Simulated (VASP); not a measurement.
Write the native input for VASP 6.6.1 that does the following.

| Quantity | Value |
| --- | --- |
| Task | single point |
| Functional | PBEsol |
| Potentials or basis | VASP PAW PBE potentials, release 64 (Cl, Na_pv) |
| Cutoff | 520 eV |
| k mesh | 8 × 8 × 8 |
| Occupations | fermi-dirac, width 0.05 eV |
| Spin | no spin polarisation |
| Dipole correction | no |
| k mesh for the DOS | 12 × 12 × 12 |
| Occupations for the DOS | tetrahedron |
| Further INCAR settings | ALGO = Normal; EDIFF = 1e-06 |

Crystal: Na3Cl (L12 type).

```xyz
4
Lattice="4.8125 0.0000 0.0000 0.0000 4.8125 0.0000 0.0000 0.0000 4.8125" Properties=species:S:1:pos:R:3 pbc="T T T"
Cl    0.0000    0.0000    0.0000
Na    0.0000    2.4063    2.4063
Na    2.4063    0.0000    2.4063
Na    2.4063    2.4063    0.0000
```

One way to write it, as run:

POSCAR

```
Na3Cl
1.0
    4.8125212833      0.0000000000      0.0000000000
    0.0000000000      4.8125212833      0.0000000000
    0.0000000000      0.0000000000      4.8125212833
Cl Na
1 3
Direct
    0.0000000000      0.0000000000      0.0000000000
    0.0000000000      0.5000000000      0.5000000000
    0.5000000000      0.0000000000      0.5000000000
    0.5000000000      0.5000000000      0.0000000000
```

INCAR.step1

```
SYSTEM = Na3Cl
PREC     = Accurate       ! precision mode
ENCUT    = 520            ! plane-wave cutoff, eV
EDIFF    = 1E-6           ! SCF threshold, eV
ISMEAR   = -1             ! smearing method
SIGMA    = 0.05           ! smearing width, eV
LREAL    = .False.        ! projectors in reciprocal space
LASPH    = .True.         ! aspherical terms in the spheres
NELM     = 80             ! most SCF steps
ALGO     = Normal         ! electronic algorithm
ISIF     = 2              ! what is computed and relaxed
LWAVE    = .False.        ! write WAVECAR
LCHARG   = .True.         ! write CHGCAR
GGA      = PS             ! functional
NBANDS   = 22             ! bands
```

KPOINTS.step1

```
Automatic mesh
0
Gamma
  8 8 8
  0 0 0
```

INCAR.step2

```
SYSTEM = Na3Cl
PREC     = Accurate       ! precision mode
ENCUT    = 520            ! plane-wave cutoff, eV
EDIFF    = 1E-6           ! SCF threshold, eV
ISMEAR   = -5             ! smearing method
SIGMA    = 0.05           ! smearing width, eV
LREAL    = .False.        ! projectors in reciprocal space
LASPH    = .True.         ! aspherical terms in the spheres
NELM     = 80             ! most SCF steps
ALGO     = Normal         ! electronic algorithm
ISIF     = 2              ! what is computed and relaxed
LWAVE    = .False.        ! write WAVECAR
LCHARG   = .False.        ! write CHGCAR
GGA      = PS             ! functional
LORBIT   = 11             ! projections on sites
NEDOS    = 1001           ! points of the DOS
ICHARG   = 11             ! starting density
```

KPOINTS.step2

```
Automatic mesh
0
Gamma
  12 12 12
  0 0 0
```

Potentials or basis: VASP PAW PBE potentials, release 64 (Cl, Na_pv).

The run is started by

```sh
$ cat potpaw_PBE.64/Cl/POTCAR potpaw_PBE.64/Na_pv/POTCAR > POTCAR
$ cp INCAR.step1 INCAR
$ cp KPOINTS.step1 KPOINTS
$ mpirun -np 1 vasp_std > vasp.out
$ cp INCAR.step2 INCAR
$ cp KPOINTS.step2 KPOINTS
$ mpirun -np 1 vasp_std > vasp.out
```

It gave:

| Property | Result |
| --- | --- |
| Valence electrons inside the program's atomic spheres | Cl 5.06; Na 6.06 |

Wall time 3.1 min on 1 thread of Intel Xeon 8481C, with other jobs on the host, peak memory 0.28 GiB.
